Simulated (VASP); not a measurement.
# Al12O in VASP: further runs, part 2 of 2

VASP 6.6.1. The steps go on from the part before.

## 3. Single point, LDA

The input, INCAR:

```
SYSTEM = Al12O
  PREC = Accurate
  ENCUT = 520
  EDIFF = 1E-7
  ISMEAR = 0
  SIGMA = 0.1
  LREAL = .FALSE.
  LASPH = .TRUE.
  NELM = 80
  ALGO = Normal
  ISIF = 2
  LWAVE = .FALSE.
  LCHARG = .FALSE.
  LDIPOL = .TRUE.
  IDIPOL = 3
  DIPOL = 0.5 0.5 0.319
  NBANDS = 33
```

The input, KPOINTS:

```
regular mesh
0
G
  5 5 1
  0 0 0
```

The input, POSCAR:

```
Al12O
1.0
    5.6336864732      0.0000000000      0.0000000000
    0.0000000000      5.6336864732      0.0000000000
    0.0000000000      0.0000000000     19.6042971194
Al O
12 1
Direct
    0.2500000000      0.2500000000      0.2040368994
    0.2500000000      0.7500000000      0.2040368994
    0.7500000000      0.2500000000      0.2040368994
    0.7500000000      0.7500000000      0.2040368994
    0.0000000000      0.0000000000      0.3086956408
    0.0000000000      0.5000000000      0.3086956408
    0.5000000000      0.0000000000      0.3086956408
    0.5000000000      0.5000000000      0.3086956408
    0.2500000000      0.2500000000      0.4133939141
    0.2500000000      0.7500000000      0.4133939141
    0.7500000000      0.2500000000      0.4133939141
    0.7500000000      0.7500000000      0.4133939141
    0.5000000000      0.5000000000      0.4439203324
```

Potentials or basis: VASP PAW LDA potentials, release 64 (Al, O).

Launch:

```
$ cat potpaw_LDA.64/Al/POTCAR potpaw_LDA.64/O/POTCAR > POTCAR
$ mpirun -np 1 vasp_std > vasp.out
```

OUTCAR:

```text
SYSTEM = Al12O
   PREC = Accurate
   ENCUT = 520
   EDIFF = 1E-7
   ISMEAR = 0
   LREAL = .FALSE.
   LASPH = .TRUE.
   NELM = 80
   ISIF = 2

 ion  position               nearest neighbor table
   1  0.250  0.250  0.204-   2 2.82   3 2.82   2 2.82   3 2.82   7 2.86   8 2.86   5 2.86   6 2.86

   2  0.250  0.750  0.204-   1 2.82   4 2.82   1 2.82   4 2.82   7 2.86   8 2.86   5 2.86   6 2.86

   3  0.750  0.250  0.204-   1 2.82   4 2.82   4 2.82   1 2.82   7 2.86   8 2.86   5 2.86   6 2.86

   4  0.750  0.750  0.204-   2 2.82   3 2.82   3 2.82   2 2.82   7 2.86   8 2.86   5 2.86   6 2.86

   5  0.000  0.000  0.309-   6 2.82   7 2.82   6 2.82   7 2.82   1 2.86   2 2.86   3 2.86   4 2.86
                            11 2.86  12 2.86   9 2.86  10 2.86
   6  0.000  0.500  0.309-   5 2.82   8 2.82   5 2.82   8 2.82   1 2.86   2 2.86   3 2.86   4 2.86
                            11 2.86  12 2.86   9 2.86  10 2.86
   7  0.500  0.000  0.309-   5 2.82   8 2.82   8 2.82   5 2.82   1 2.86   2 2.86   3 2.86   4 2.86
                            11 2.86  12 2.86   9 2.86  10 2.86
   8  0.500  0.500  0.309-  13 2.65   7 2.82   6 2.82   7 2.82   6 2.82   2 2.86   3 2.86   4 2.86
                             1 2.86  12 2.86   9 2.86  10 2.86  11 2.86
   9  0.250  0.250  0.413-  13 2.08  11 2.82  10 2.82  10 2.82  11 2.82   6 2.86   7 2.86   8 2.86
                             5 2.86
  10  0.250  0.750  0.413-  13 2.08  12 2.82   9 2.82   9 2.82  12 2.82   6 2.86   7 2.86   8 2.86
                             5 2.86
  11  0.750  0.250  0.413-  13 2.08  12 2.82   9 2.82  12 2.82   9 2.82   6 2.86   7 2.86   8 2.86
                             5 2.86
  12  0.750  0.750  0.413-  13 2.08  11 2.82  10 2.82  11 2.82  10 2.82   6 2.86   7 2.86   8 2.86
                             5 2.86
  13  0.500  0.500  0.444-   9 2.08  10 2.08  11 2.08  12 2.08   8 2.65

  LATTYP: Found a simple tetragonal cell.
 ALAT       =     5.6336864732
 C/A-ratio  =     3.4798346008

  Lattice vectors:

 A1 = (   5.6336864732,   0.0000000000,   0.0000000000)
 A2 = (   0.0000000000,   5.6336864732,   0.0000000000)
 A3 = (   0.0000000000,   0.0000000000,  19.6042971194)

Analysis of symmetry for initial positions (statically):
[... 174 lines left out ...]
  ---------------------------------------------------
  ext. energy  EPLUGINS =         0.00000000
  ---------------------------------------------------
  free energy    TOTEN  =       -54.65090669 eV

  energy without entropy =      -54.63469453  energy(sigma->0) =      -54.64280061

 E-fermi :  -0.4124     XC(G=0):  -4.3764

 val. band max:       -0.4235916365   @ k =   0.2000   0.2000   0.0000
 cond. band min:      -0.2717336119   @ k =   0.4000   0.0000   0.0000
 fundamental gap:      0.1518580246
 Fermi energy:        -0.4123646639

 k-point     1 :       0.0000    0.0000    0.0000
  band No.  band energies     occupation
      1     -19.9331      2.00000
      2     -10.7693      2.00000
      3      -8.4793      2.00000
      4      -7.7576      2.00000
      5      -7.7576      2.00000
      6      -6.5640      2.00000
[... 205 lines left out ...]
     32       2.7645      0.00000
     33       2.8915      0.00000

------------------------ aborting loop because EDIFF is reached ----------------------------------------

 vacuum level on the upper side and lower side of the slab       (xc-potential included)        -0.063        -0.012

  FORCE on cell =-STRESS in cart. coord.  units (eV):
  Direction    XX          YY          ZZ          XY          YZ          ZX
  --------------------------------------------------------------------------------------
  -------------------------------------------------------------------------------------
  Total      -11.6091627    -11.6091627      1.4231374      0.0000000      0.0000000      0.0000000
  in kB      -29.8933685    -29.8933685      3.6645511      0.0000000      0.0000000      0.0000000
  external PRESSURE =     -18.7073953 kB  Pullay stress =       0.0000000 kB

 VOLUME and BASIS-vectors are now :
 -----------------------------------------------------------------------------
  energy-cutoff  :      520.00
  volume of cell :      622.21
      direct lattice vectors                 reciprocal lattice vectors
     5.633686473  0.000000000  0.000000000     0.177503666  0.000000000  0.000000000
     0.000000000  5.633686473  0.000000000     0.000000000  0.177503666  0.000000000
     0.000000000  0.000000000 19.604297119     0.000000000  0.000000000  0.051009225

 POSITION                                       TOTAL-FORCE (eV/Angst)
 -----------------------------------------------------------------------------------
      1.40842      1.40842      4.00000        -0.001607     -0.001607     -0.021429
      1.40842      4.22526      4.00000        -0.001607      0.001607     -0.021429
      4.22526      1.40842      4.00000         0.001607     -0.001607     -0.021429
      4.22526      4.22526      4.00000         0.001607      0.001607     -0.021429
      0.00000      0.00000      6.05176        -0.000000      0.000000     -0.327913
      0.00000      2.81684      6.05176         0.000000      0.000000      0.128316
      2.81684      0.00000      6.05176         0.000000     -0.000000      0.128316
      2.81684      2.81684      6.05176         0.000000      0.000000     -0.459751
      1.40842      1.40842      8.10430         0.013720      0.013720      0.151021
      1.40842      4.22526      8.10430         0.013720     -0.013720      0.151021
      4.22526      1.40842      8.10430        -0.013720      0.013720      0.151021
      4.22526      4.22526      8.10430        -0.013720     -0.013720      0.151021
      2.81684      2.81684      8.70275        -0.000000      0.000000      0.012662
 -----------------------------------------------------------------------------------
    total drift:                               -0.000000     -0.000000     -0.000676

  FREE ENERGIE OF THE ION-ELECTRON SYSTEM (eV)
  ---------------------------------------------------
  free  energy   TOTEN  =       -54.6509066856 eV

  energy  without entropy=      -54.6346945306  energy(sigma->0) =      -54.64280061

 vacuum level on the upper side and lower side of the slab         4.048         4.102
```

Wall time 4.1 min (1 thread of Intel Xeon Platinum 8259CL at 2.50GHz (Skylake/Cascade Lake), shared host); peak memory 0.46 GiB.

Results:

```yaml
Free_energy: -54.6509 eV
Largest_force: 0.460 eV/Å
Band_gap_on_the_k_mesh: zero (bands 21 and 22 overlap by 0.64 eV)
```

Forces in eV/Å, atoms in the order of the input:
```
Al  -0.002 -0.002 -0.021
Al  -0.002  0.002 -0.021
Al   0.002 -0.002 -0.021
Al   0.002  0.002 -0.021
Al   0.000  0.000 -0.328
Al   0.000  0.000  0.128
Al   0.000  0.000  0.128
Al   0.000  0.000 -0.460
Al   0.014  0.014  0.151
Al   0.014 -0.014  0.151
Al  -0.014  0.014  0.151
Al  -0.014 -0.014  0.151
O    0.000  0.000  0.013
```

The gap in the log of VASP goes by the Fermi energy; the results here count the filled bands.